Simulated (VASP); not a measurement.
Runs of VASP 6.6.1 on Na4IN. The structure is that of space group F-43m (No. 216), or close to it. The cells are those of the table. The cell was built from a structure type or drawn by symmetry, and may not be a known phase.

| cell | gap on the mesh (eV) | pressure (GPa) | largest force (eV/Å) |
| --- | --- | --- | --- |
| a = 5.953 Å, angles 60.0°, 6 atoms | none | (a) | 0.07 |
| a = 5.929 Å, angles 60.0°, 6 atoms | none | 0.4 | 0.08 |
| a = 5.946 Å, angles 60.0°, 6 atoms | none | 0.3 | 0.13 |
| a = 5.930 Å, angles 60.0°, 6 atoms | none | 0.4 | 0.01 |
| a = 5.933 Å, angles 60.0°, 6 atoms | none | 0.4 | 0.02 |

Alike in all rows: task single point; level PBE; potentials or basis VASP PAW PBE potentials, release 64 (Na_pv, I, N); no spin polarisation; k mesh 3 × 3 × 3; cutoff (eV) 600; smearing gaussian 0.15 eV.

Task: Fill in the values left out.

Result: (a) 0.2.

Caveats: all runs use coarse meshes; spin-orbit coupling is left out, which moves the levels of the heavy elements.

A k mesh can miss the band edges, and the runs leave out spin-orbit coupling on I.

A gap of «none» marks levels without a gap at the run's occupations.

Timing: 5 timed runs behind this (PBE single point; inputs of 6 atoms) took 18 to 21 s of wall time each (median 19 s), on one MPI rank of Intel Xeon 6975P-C (Granite Rapids). Launch command: `mpirun -np 1 vasp_std > vasp.out`. The hosts were shared with other jobs.
